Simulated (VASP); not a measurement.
# HfC in VASP: single point with PBE

Aim: the single point of HfC with PBE.

Everything below comes from runs of VASP 6.6.1. Logs are shortened: lines on timing, memory, paths and dates and some standing lists are left out, and cuts for length are marked.

## 1. The cell of the first run

The cell holds a slab with vacuum, 6 atoms: a = 3.289 Å, b = 3.289 Å, c = 22.049 Å, α = 90.00°, β = 90.00°, γ = 90.00°.

## 2. Single point, PBE

Contents of INCAR:

```
SYSTEM = HfC
ALGO = Normal
DIPOL = 0.5 0.5 0.375
EDIFF = 1E-6
ENCUT = 520
GGA = PE
GGA_COMPAT = .FALSE.
IDIPOL = 3
ISIF = 2
ISMEAR = 1
LASPH = .TRUE.
LCHARG = .TRUE.
LDIPOL = .TRUE.
LELF = .TRUE.
LREAL = .FALSE.
LVACPOTAV = .TRUE.
LVHAR = .TRUE.
LWAVE = .FALSE.
NBANDS = 30
NELM = 120
NELMDL = -8
PREC = Accurate
SIGMA = 0.1
```

Contents of KPOINTS:

```
k-points
0
G
  10 10 1
  0 0 0
```

Contents of POSCAR:

```
HfC
1.0
    3.2891603046      0.0000000000      0.0000000000
    0.0000000000      3.2891603046      0.0000000000
    0.0000000000      0.0000000000     22.0491495079
Hf C
3 3
Direct
    0.0000000000      0.0000000000      0.2721193395
    0.5000000000      0.5000000000      0.3754073637
    0.0000000000      0.0000000000      0.4789832676
    0.5000000000      0.5000000000      0.2721193395
    0.0000000000      0.0000000000      0.3740513267
    0.5000000000      0.5000000000      0.4789529979
```

Potentials or basis: VASP PAW PBE potentials, release 64 (Hf_pv, C).

Command:

```console
$ cat potpaw_PBE.64/Hf_pv/POTCAR potpaw_PBE.64/C/POTCAR > POTCAR
$ mpirun -np 1 vasp_std > vasp.out
```

OUTCAR:

```text
SYSTEM = HfC
   EDIFF = 1E-6
   ENCUT = 520
   GGA = PE
   ISIF = 2
   ISMEAR = 1
   LASPH = .TRUE.
   LREAL = .FALSE.
   NELM = 120
   NELMDL = -8
   PREC = Accurate

 ion  position               nearest neighbor table
   1  0.000  0.000  0.272-   5 2.25   4 2.33   4 2.33   4 2.33   4 2.33   2 3.26   2 3.26   2 3.26
                             2 3.26
   2  0.500  0.500  0.375-   4 2.28   6 2.28   5 2.33   5 2.33   5 2.33   5 2.33   1 3.26   1 3.26
                             1 3.26   1 3.26   3 3.26   3 3.26   3 3.26   3 3.26
   3  0.000  0.000  0.479-   5 2.31   6 2.33   6 2.33   6 2.33   6 2.33   2 3.26   2 3.26   2 3.26
                             2 3.26
   4  0.500  0.500  0.272-   2 2.28   1 2.33   1 2.33   1 2.33   1 2.33
   5  0.000  0.000  0.374-   1 2.25   3 2.31   2 2.33   2 2.33   2 2.33   2 2.33
   6  0.500  0.500  0.479-   2 2.28   3 2.33   3 2.33   3 2.33   3 2.33

  LATTYP: Found a simple tetragonal cell.
 ALAT       =     3.2891603046
 C/A-ratio  =     6.7035800831

  Lattice vectors:

 A1 = (   3.2891603046,   0.0000000000,   0.0000000000)
 A2 = (   0.0000000000,   3.2891603046,   0.0000000000)
 A3 = (   0.0000000000,   0.0000000000,  22.0491495079)

Analysis of symmetry for initial positions (statically):
=====================================================================
 Subroutine PRICEL returns:
 Original cell was already a primitive cell.

 Routine SETGRP: Setting up the symmetry group for a
 simple tetragonal supercell.

 Subroutine GETGRP returns: Found  8 space group operations
 (whereof  8 operations were pure point group operations)
 out of a pool of 16 trial point group operations.

The static configuration has the point symmetry C_4v.

Analysis of symmetry for dynamics (positions and initial velocities):
=====================================================================
 Subroutine PRICEL returns:
 Original cell was already a primitive cell.

 Routine SETGRP: Setting up the symmetry group for a
 simple tetragonal supercell.

 Subroutine GETGRP returns: Found  8 space group operations
 (whereof  8 operations were pure point group operations)
 out of a pool of 16 trial point group operations.

The dynamic configuration has the point symmetry C_4v.

 Subroutine INISYM returns: Found  8 space group operations
 (whereof  8 operations are pure point group operations),
 and found     1 'primitive' translations

----------------------------------------------------------------------------------------

                                     Primitive cell

  volume of cell :     238.5404

  direct lattice vectors                    reciprocal lattice vectors
     3.289160305  0.000000000  0.000000000     0.304028964  0.000000000  0.000000000
     0.000000000  3.289160305  0.000000000     0.000000000  0.304028964  0.000000000
     0.000000000  0.000000000 22.049149508     0.000000000  0.000000000  0.045353223

  length of vectors
     3.289160305  3.289160305 22.049149508     0.304028964  0.304028964  0.045353223

  position of ions in fractional coordinates (direct lattice)
     0.000000000  0.000000000  0.272119340
     0.500000000  0.500000000  0.375407364
     0.000000000  0.000000000  0.478983268
     0.500000000  0.500000000  0.272119340
     0.000000000  0.000000000  0.374051327
     0.500000000  0.500000000  0.478952998

  ion indices of the primitive-cell ions
   primitive index   ion index
                 1           1
                 2           2
                 3           3
                 4           4
                 5           5
                 6           6

----------------------------------------------------------------------------------------

 KPOINTS: k-points

Automatic generation of k-mesh.
 Grid dimensions read from file:
 generate k-points for:   10   10    1

 Generating k-lattice:

  Cartesian coordinates                     Fractional coordinates (reciprocal lattice)
     0.030402896  0.000000000  0.000000000     0.100000000  0.000000000  0.000000000
     0.000000000  0.030402896  0.000000000     0.000000000  0.100000000  0.000000000
     0.000000000  0.000000000  0.045353223     0.000000000  0.000000000  1.000000000

  Length of vectors
     0.030402896  0.030402896  0.045353223

  Shift w.r.t. Gamma in fractional coordinates (k-lattice)
     0.000000000  0.000000000  0.000000000

 Subroutine IBZKPT returns following result:
 ===========================================

 Found     21 irreducible k-points:

 Following reciprocal coordinates:
            Coordinates               Weight
  0.000000  0.000000  0.000000      1.000000
  0.100000  0.000000  0.000000      4.000000
  0.200000  0.000000  0.000000      4.000000
  0.300000  0.000000  0.000000      4.000000
  0.400000  0.000000  0.000000      4.000000
  0.500000  0.000000  0.000000      2.000000
[... 13 lines left out ...]
  0.500000  0.400000  0.000000      4.000000
  0.500000  0.500000  0.000000      1.000000
   k-points           NKPTS =     21   k-points in BZ     NKDIM =     21   number of bands    NBANDS=     30
   number of dos      NEDOS =    301   number of ions     NIONS =      6
   total plane-waves  NPLWV =  96768
   dimension x,y,z NGX =    24 NGY =   24 NGZ =  168
   dimension x,y,z NGXF=    48 NGYF=   48 NGZF=  336
   ions per type =               3   3
   NGX,Y,Z   is equivalent  to a cutoff of  12.13, 12.13, 12.67 a.u.
   NGXF,Y,Z  is equivalent  to a cutoff of  24.26, 24.26, 25.33 a.u.
 SYSTEM =  HfC
   PREC   = accura    normal or accurate (medium, high low for compatibility)
   ISTART =      0    job   : 0-new  1-cont  2-samecut
   ICHARG =      2    charge: 1-file 2-atom 10-const
   ISPIN  =      1    spin polarized calculation?
   LNONCOLLINEAR =      F non collinear calculations
   LSORBIT =      F    spin-orbit coupling
   LASPH  =      T    aspherical Exc in radial PAW
   ENCUT  =  520.0 eV  38.22 Ry    6.18 a.u.   6.12  6.12 41.00*2*pi/ulx,y,z
   NELM   =    120;   NELMIN=  2; NELMDL= -8     # of ELM steps
   EDIFF  = 0.1E-05   stopping-criterion for ELM
   LREAL  =      F    real-space projection
   EDIFFG = 0.1E-04   stopping-criterion for IOM
   NSW    =      0    number of steps for IOM
   IBRION =     -1    ionic relax: 0-MD 1-quasi-New 2-CG
   NFREE  =      0    steps in history (QN), initial steepest desc. (CG)
   ISIF   =      2    stress and relaxation
   ISYM   =      2    0-nonsym 1-usesym 2-fastsym
   POTIM  = 0.5000    time-step for ionic-motion
   TEBEG  =    0.0;   TEEND  =   0.0 temperature during run
   PSTRESS=    0.0 pullay stress
   NELECT =      42.0000    total number of electrons
   NUPDOWN=      -1.0000    fix difference up-down
   EMIN   =  10.00;   EMAX   =-10.00  energy-range for DOS
   EFERMI =   0.00;   METHOD = LEGACY
   ISMEAR =     1;   SIGMA  =   0.10  broadening in eV -4-tet -1-fermi 0-gaus
   EFERMI_NEDOS =   21; number of points for ismear=-14 and -15
   IALGO  =     38    algorithm
   IMIX   =      4    mixing-type and parameters
     AMIX     =   0.40;   BMIX     =  1.00
     AMIX_MAG =   1.60;   BMIX_MAG =  1.00
  volume/ion in A,a.u.               =      39.76       268.29
  Fermi-wavevector in a.u.,A,eV,Ry     =   0.917566  1.733948 11.455116  0.841927
  Thomas-Fermi vector in A             =   2.042549
   LORBIT       =      0    0 simple, 1 ext, 2 COOP (PROOUT), +10 PAW based schemes
   GGA     = PE    functional components
   LHFCALC =     F    Hartree Fock is set to
   AEXX    =    0.0000 exact exchange contribution
   IVDW    =     0    specifies the selected vdW correction
   LEPSILON=     F    determine dielectric tensor
   LRPA    =     F    only Hartree local field effects (RPA)
 non-spin polarized calculation
 Methfessel and Paxton  Order N= 1 SIGMA  =   0.10
  energy-cutoff  :      520.00
  volume of cell :      238.54
 maximum number of plane-waves:      6496
   NGX = 13   NGY = 13   NGZ = 81

 dipolmoment           0.000000      0.000000      0.014239 electrons x Angstroem

 number of electron      42.0000009 magnetization

 dipolmoment           0.000000      0.000000     -0.004917 electrons x Angstroem

 Free energy of the ion-electron system (eV)
  ---------------------------------------------------
  ext. energy  EPLUGINS =         0.00000000
  ---------------------------------------------------
  free energy    TOTEN  =       -60.67779575 eV

  energy without entropy =      -60.67673728  energy(sigma->0) =      -60.67744293

 E-fermi :  -0.4512     XC(G=0):  -4.7084

 val. band max:       -0.4799433414   @ k =   0.5000   0.5000   0.0000
 cond. band min:      -0.3875306230   @ k =   0.4000   0.4000   0.0000
 fundamental gap:      0.0924127184
 Fermi energy:        -0.4511740886

 k-point     1 :       0.0000    0.0000    0.0000
  band No.  band energies     occupation
      1     -31.0362      2.00000
      2     -30.9076      2.00000
      3     -30.5121      2.00000
      4     -30.5121      2.00000
      5     -30.3986      2.00000
      6     -30.3986      2.00000
[... 22 lines left out ...]
     29       2.9556      0.00000
     30       3.0595      0.00000

 k-point     2 :       0.1000    0.0000    0.0000
  band No.  band energies     occupation
      1     -31.0308      2.00000
      2     -30.9079      2.00000
      3     -30.5503      2.00000
      4     -30.5066      2.00000
      5     -30.4464      2.00000
      6     -30.3931      2.00000
[... 22 lines left out ...]
     29       3.0994      0.00000
     30       3.5823      0.00000

 k-point     3 :       0.2000    0.0000    0.0000
  band No.  band energies     occupation
      1     -31.0192      2.00000
      2     -30.9082      2.00000
      3     -30.6472      2.00000
      4     -30.5429      2.00000
      5     -30.4921      2.00000
      6     -30.3785      2.00000
[... 583 lines left out ...]
     29       4.9505      0.00000
     30       6.0455      0.00000

 k-point    21 :       0.5000    0.5000    0.0000
  band No.  band energies     occupation
      1     -30.9322      2.00000
      2     -30.8176      2.00000
      3     -30.8176      2.00000
      4     -30.8112      2.00000
      5     -30.6978      2.00000
      6     -30.6978      2.00000
[... 22 lines left out ...]
     29       4.9213      0.00000
     30       5.8906      0.00000

------------------------ aborting loop because EDIFF is reached ----------------------------------------

  FORCE on cell =-STRESS in cart. coord.  units (eV):
  Direction    XX          YY          ZZ          XY          YZ          ZX
  --------------------------------------------------------------------------------------
  -------------------------------------------------------------------------------------
  Total       -4.4372203     -4.4372203     -1.6725417      0.0000000      0.0000000      0.0000000
  in kB      -29.8029770    -29.8029770    -11.2337724      0.0000000      0.0000000      0.0000000
  external PRESSURE =     -23.6132421 kB  Pullay stress =       0.0000000 kB

 VOLUME and BASIS-vectors are now :
 -----------------------------------------------------------------------------
  energy-cutoff  :      520.00
  volume of cell :      238.54
      direct lattice vectors                 reciprocal lattice vectors
     3.289160305  0.000000000  0.000000000     0.304028964  0.000000000  0.000000000
     0.000000000  3.289160305  0.000000000     0.000000000  0.304028964  0.000000000
     0.000000000  0.000000000 22.049149508     0.000000000  0.000000000  0.045353223

 POSITION                                       TOTAL-FORCE (eV/Angst)
 -----------------------------------------------------------------------------------
      0.00000      0.00000      6.00000         0.000000     -0.000000      0.817150
      1.64458      1.64458      8.27741        -0.000000     -0.000000     -0.114492
      0.00000      0.00000     10.56117         0.000000     -0.000000     -1.120983
      1.64458      1.64458      6.00000         0.000000      0.000000     -0.639941
      0.00000      0.00000      8.24751         0.000000     -0.000000      0.477133
      1.64458      1.64458     10.56051         0.000000      0.000000      0.581134
 -----------------------------------------------------------------------------------
    total drift:                                0.000000     -0.000000      0.000124

  FREE ENERGIE OF THE ION-ELECTRON SYSTEM (eV)
  ---------------------------------------------------
  free  energy   TOTEN  =       -60.6777957515 eV

  energy  without entropy=      -60.6767372827  energy(sigma->0) =      -60.67744293

 vacuum level on the upper side and lower side of the slab         3.022         3.104
```

Wall time 3.8 min (1 thread of Intel Xeon (Emerald Rapids), shared host); peak memory 0.38 GiB.

What came out:

```
Free energy            : -60.6778 eV
Largest force          : 1.121 eV/Å
Band gap on the k mesh : zero (bands 21 and 22 overlap by 0.27 eV)
```

Forces in eV/Å, atoms in the order of the input:
```
Hf   0.000  0.000  0.817
Hf   0.000  0.000 -0.114
Hf   0.000  0.000 -1.121
C    0.000  0.000 -0.640
C    0.000  0.000  0.477
C    0.000  0.000  0.581
```

Levels at points of the mesh, in eV from the Fermi level:
| k point | band 19 | band 20 | band 21 | band 22 | band 23 | band 24 |
| --- | --- | --- | --- | --- | --- | --- |
| (0.00, 0.00, 0.00) | -0.36 | -0.05 | -0.05 | 0.86 | 0.89 | 0.89 |
| (0.50, 0.00, 0.00) | -2.49 | -2.39 | -2.25 | 2.40 | 2.53 | 3.71 |
| (0.50, 0.50, 0.00) | -0.79 | -0.79 | -0.03 | -0.03 | 0.30 | 2.54 |

Caveat: spin-orbit coupling is left out, which moves the levels of the heavy elements.

The gap in the log of VASP goes by the Fermi energy; the results here count the filled bands.